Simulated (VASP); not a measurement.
# Te2Mo (Pm) in VASP: single point with PBEsol+D3(BJ)

Aim: the single point of Te2Mo with PBEsol+D3(BJ).

All numbers are computed with VASP 6.6.1; they aren't measurements. Logs are shortened: lines on timing, memory, paths and dates and some standing lists are left out, and cuts for length are marked.

## 1. The cell of the first run

It takes space group Pm (No. 6, monoclinic). The conventional cell has a = 3.434 Å, b = 13.339 Å, c = 3.434 Å, α = 90.00°, β = 120.00°, γ = 90.00°. Te (site symmetry 1) has 3 Mo at 2.75 Å and 10 Te at 3.43 to 3.81 Å within 3.9 Å. Within 3.5 Å of Te (site symmetry 1) lie 3 Mo at 2.63 Å and 8 Te at 3.43 to 3.49 Å. Mo (site symmetry m) has 6 Te at 2.63 Å and 6 Mo at 3.43 Å within 3.5 Å. Within 3.6 Å of Mo (site symmetry m) lie 6 Te at 2.75 Å and 6 Mo at 3.43 Å.

## 2. Single point, PBEsol+D3(BJ) (atoms displaced along several vibrational modes)

The input, INCAR:

```
SYSTEM = Te2Mo
  PREC = Accurate
  ENCUT = 520
  EDIFF = 1E-6
  ISMEAR = 0
  SIGMA = 0.03
  LREAL = .FALSE.
  LASPH = .TRUE.
  NELM = 80
  ALGO = Normal
  ISIF = 2
  LWAVE = .FALSE.
  LCHARG = .TRUE.
  GGA = PS
  IVDW = 12
  LELF = .TRUE.
  LVHAR = .TRUE.
  NBANDS = 35
```

The input, KPOINTS:

```
Automatic mesh
0
G
  12 12 4
  0 0 0
```

The input, POSCAR:

```
Te2Mo
1.0
    3.4342568898      0.0000000000      0.0000000000
   -1.7171284449      2.9741537097      0.0000000000
    0.0000000000      0.0000000000     13.3392209036
Te Mo
4 2
Direct
    0.2868312791      0.6666666667      0.6072278465
    0.7131687209      0.3333333333      0.1205719541
    0.2868312791      0.6666666667      0.8927721535
    0.7131687209      0.3333333333      0.3794280459
    0.3790566218      0.6666666667      0.2500000000
    0.6209433782      0.3333333333      0.7500000000
```

Potentials or basis: VASP PAW PBE potentials, release 64 (Te, Mo_sv).

On the command line:

```bash
> cat potpaw_PBE.64/Te/POTCAR potpaw_PBE.64/Mo_sv/POTCAR > POTCAR
> mpirun -np 1 vasp_std > vasp.out
```

OUTCAR:

```text
SYSTEM = Te2Mo
   PREC = Accurate
   ENCUT = 520
   EDIFF = 1E-6
   ISMEAR = 0
   LREAL = .FALSE.
   LASPH = .TRUE.
   NELM = 80
   ISIF = 2
   GGA = PS
   IVDW = 12
 IVDW          = 12

 ion  position               nearest neighbor table
   1  0.287  0.667  0.607-   6 2.75   6 2.75   6 2.75   4 3.49   4 3.64
   2  0.713  0.333  0.121-   5 2.63   5 2.63   5 2.63   4 3.45   3 3.49   3 3.64
   3  0.287  0.667  0.893-   6 2.75   6 2.75   6 2.75   2 3.49   2 3.64
   4  0.713  0.333  0.379-   5 2.63   5 2.63   5 2.63   2 3.45   1 3.49   1 3.64
   5  0.379  0.667  0.250-   2 2.63   4 2.63   2 2.63   4 2.63   2 2.63   4 2.63
   6  0.621  0.333  0.750-   1 2.75   3 2.75   1 2.75   3 2.75   1 2.75   3 2.75

  LATTYP: Found a hexagonal cell.
 ALAT       =     3.4342568898
 C/A-ratio  =     3.8841651430

  Lattice vectors:

 A1 = (   3.4342568898,   0.0000000000,   0.0000000000)
 A2 = (  -1.7171284449,   2.9741537097,   0.0000000000)
 A3 = (   0.0000000000,   0.0000000000,  13.3392209036)

Analysis of symmetry for initial positions (statically):
=====================================================================
 Subroutine PRICEL returns:
 Original cell was already a primitive cell.

 Routine SETGRP: Setting up the symmetry group for a
 hexagonal supercell.

 Subroutine GETGRP returns: Found  2 space group operations
 (whereof  1 operations were pure point group operations)
 out of a pool of 24 trial point group operations.

The static configuration has the point symmetry C_1 .
 The point group associated with its full space group is C_1h.

Analysis of symmetry for dynamics (positions and initial velocities):
=====================================================================
 Subroutine PRICEL returns:
 Original cell was already a primitive cell.

 Routine SETGRP: Setting up the symmetry group for a
 hexagonal supercell.

 Subroutine GETGRP returns: Found  2 space group operations
 (whereof  1 operations were pure point group operations)
 out of a pool of 24 trial point group operations.

The dynamic configuration has the point symmetry C_1 .
 The point group associated with its full space group is C_1h.

 Subroutine INISYM returns: Found  2 space group operations
 (whereof  1 operations are pure point group operations),
 and found     1 'primitive' translations

----------------------------------------------------------------------------------------

                                     Primitive cell

  volume of cell :     136.2469

  direct lattice vectors                    reciprocal lattice vectors
[... 100 lines left out ...]
   NFREE  =      0    steps in history (QN), initial steepest desc. (CG)
   ISIF   =      2    stress and relaxation
   ISYM   =      2    0-nonsym 1-usesym 2-fastsym
   POTIM  = 0.5000    time-step for ionic-motion
   TEBEG  =    0.0;   TEEND  =   0.0 temperature during run
   PSTRESS=    0.0 pullay stress
   NELECT =      52.0000    total number of electrons
   NUPDOWN=      -1.0000    fix difference up-down
   EMIN   =  10.00;   EMAX   =-10.00  energy-range for DOS
   EFERMI =   0.00;   METHOD = LEGACY
   ISMEAR =     0;   SIGMA  =   0.03  broadening in eV -4-tet -1-fermi 0-gaus
   EFERMI_NEDOS =   21; number of points for ismear=-14 and -15
   IALGO  =     38    algorithm
   IMIX   =      4    mixing-type and parameters
     AMIX     =   0.40;   BMIX     =  1.00
     AMIX_MAG =   1.60;   BMIX_MAG =  1.00
  volume/ion in A,a.u.               =      22.71       153.24
  Fermi-wavevector in a.u.,A,eV,Ry     =   1.187500  2.244050 19.186350  1.410157
  Thomas-Fermi vector in A             =   2.323650
   LORBIT       =      0    0 simple, 1 ext, 2 COOP (PROOUT), +10 PAW based schemes
   GGA     = PS    functional components
   LHFCALC =     F    Hartree Fock is set to
   AEXX    =    0.0000 exact exchange contribution
   IVDW    =    12    specifies the selected vdW correction
   LEPSILON=     F    determine dielectric tensor
   LRPA    =     F    only Hartree local field effects (RPA)
 non-spin polarized calculation
 Gauss-broadening in eV      SIGMA  =   0.03
  energy-cutoff  :      520.00
  volume of cell :      136.25
 maximum number of plane-waves:      3703
 NGX is ok and might be reduce to    28

 number of electron      52.0000004 magnetization

 Free energy of the ion-electron system (eV)
  ---------------------------------------------------
  ext. energy  EPLUGINS =         0.00000000
  ---------------------------------------------------
  free energy    TOTEN  =       -38.98510218 eV

  energy without entropy =      -38.98510218  energy(sigma->0) =      -38.98510218

 E-fermi :   9.7717     XC(G=0): -11.1051

 val. band max:        9.6133202990   @ k =  -0.0833   0.0833   0.0000
 cond. band min:       9.9121973946   @ k =  -0.2500   0.4167   0.0000
 fundamental gap:      0.2988770956
 Fermi energy:         9.7717147640

 k-point     1 :       0.0000    0.0000    0.0000
  band No.  band energies     occupation
      1     -51.4016      2.00000
      2     -51.3065      2.00000
      3     -25.6711      2.00000
      4     -25.5335      2.00000
      5     -25.5047      2.00000
      6     -25.5019      2.00000
[... 901 lines left out ...]
     34      13.2604      0.00000
     35      15.9537      0.00000

 [... further k-points ...]

------------------------ aborting loop because EDIFF is reached ----------------------------------------

 Edisp (eV)   -3.40138

 E8    (eV) :    -2.3274

  FORCE on cell =-STRESS in cart. coord.  units (eV):
  Direction    XX          YY          ZZ          XY          YZ          ZX
  --------------------------------------------------------------------------------------
  -------------------------------------------------------------------------------------
  Total       0.55141     0.65098     1.12204     0.18153     0.00000     0.00000
  in kB       6.48423     7.65507    13.19448     2.13468     0.00000     0.00000
  external pressure =        9.11 kB  Pullay stress =        0.00 kB

 VOLUME and BASIS-vectors are now :
 -----------------------------------------------------------------------------
  energy-cutoff  :      520.00
  volume of cell :      136.25
      direct lattice vectors                 reciprocal lattice vectors
     3.434256890  0.000000000  0.000000000     0.291183808  0.168115050  0.000000000
    -1.717128445  2.974153710  0.000000000     0.000000000  0.336230100  0.000000000
     0.000000000  0.000000000 13.339220904     0.000000000  0.000000000  0.074966897

 POSITION                                       TOTAL-FORCE (eV/Angst)
 -----------------------------------------------------------------------------------
     -0.15970      1.98277      8.09995         0.102861      0.026159      1.141696
      1.87683      0.99138      1.60834        -0.120199     -0.026258     -1.436706
     -0.15970      1.98277     11.90888         0.102861      0.026159     -1.141696
      1.87683      0.99138      5.06127        -0.120199     -0.026258      1.436706
      0.15703      1.98277      3.33481        -0.062610     -0.012231      0.000000
      1.56010      0.99138     10.00442         0.097287      0.012429      0.000000
 -----------------------------------------------------------------------------------
    total drift:                               -0.000097      0.000029      0.000000

  FREE ENERGIE OF THE ION-ELECTRON SYSTEM (eV)
  ---------------------------------------------------
  free  energy   TOTEN  =       -42.3864818739 eV

  energy  without entropy=      -42.3864818739  energy(sigma->0) =      -42.38648187
```

OSZICAR:

```text
N       E                     dE             d eps       ncg     rms          rms(c)
DAV:   1     0.403120476192E+03    0.40312E+03   -0.27192E+04 17484   0.135E+03
DAV:   2    -0.186159157477E+02   -0.42174E+03   -0.40865E+03 18730   0.328E+02
DAV:   3    -0.399155076642E+02   -0.21300E+02   -0.20859E+02 18894   0.649E+01
DAV:   4    -0.403722534395E+02   -0.45675E+00   -0.45485E+00 18277   0.951E+00
DAV:   5    -0.403812960572E+02   -0.90426E-02   -0.90399E-02 18658   0.144E+00    0.254E+01
DAV:   6    -0.394333189945E+02    0.94798E+00   -0.52112E+00 16952   0.125E+01    0.979E+00
DAV:   7    -0.395188966803E+02   -0.85578E-01   -0.50291E+00 16433   0.102E+01    0.649E+00
DAV:   8    -0.389930275773E+02    0.52587E+00   -0.15048E+00 16352   0.598E+00    0.321E+00
DAV:   9    -0.389913666060E+02    0.16610E-02   -0.19184E-01 17547   0.205E+00    0.155E+00
DAV:  10    -0.389894115414E+02    0.19551E-02   -0.13030E-02 18046   0.613E-01    0.952E-01
DAV:  11    -0.389853243129E+02    0.40872E-02   -0.25358E-02 17394   0.852E-01    0.356E-01
DAV:  12    -0.389851961556E+02    0.12816E-03   -0.17081E-03 16988   0.197E-01    0.236E-01
DAV:  13    -0.389851542566E+02    0.41899E-04   -0.11737E-04 18012   0.508E-02    0.183E-01
DAV:  14    -0.389851120343E+02    0.42222E-04   -0.93284E-05 17017   0.496E-02    0.925E-02
DAV:  15    -0.389851022825E+02    0.97519E-05   -0.33569E-05 17393   0.262E-02    0.313E-02
DAV:  16    -0.389851021822E+02    0.10027E-06   -0.10036E-06 10447   0.505E-03
   1 F= -.42386482E+02 E0= -.42386482E+02  d E =-.183397E-13
```

stdout:

```text
POSCAR found type information on POSCAR TeMo
 POSCAR found :  2 types and       6 ions
 scaLAPACK will be used
 -----------------------------------------------------------------------------
|                                                                             |
|                                                                             |
|     You enforced a specific xc type in the INCAR file but a different       |
|     I HOPE YOU KNOW WHAT YOU ARE DOING!                                     |
|                                                                             |
 -----------------------------------------------------------------------------

 LDA part: xc-table for (Slater+PW92), standard interpolation
 POSCAR, INCAR and KPOINTS ok, starting setup
 FFT: planning ... GRIDC
 FFT: planning ... GRID_SOFT
 FFT: planning ... GRID
 WAVECAR not read
 entering main loop
```

Wall time 23 min (1 thread of Oxide Virtual Turin-like, shared host); peak memory 0.86 GiB.

Results:

```yaml
Free_energy: -42.3865 eV
Pressure: 0.9 GPa
Largest_force: 1.442 eV/Å
Band_gap_on_the_k_mesh: 0.30 eV (least direct gap 0.79 eV)
Dispersion_energy_per_atom: -0.567 eV
```

Forces on the atoms (eV/Å):
```
Te   0.103  0.026  1.142
Te  -0.120 -0.026 -1.437
Te   0.103  0.026 -1.142
Te  -0.120 -0.026  1.437
Mo  -0.063 -0.012  0.000
Mo   0.097  0.012  0.000
```

Caveat: the cell differs from its parent crystal (atoms displaced along several vibrational modes); the PAW data sets were made with another functional, which shifts forces and pressure a little; spin-orbit coupling is left out, which moves the levels of the heavy elements. A k mesh can miss the band edges.
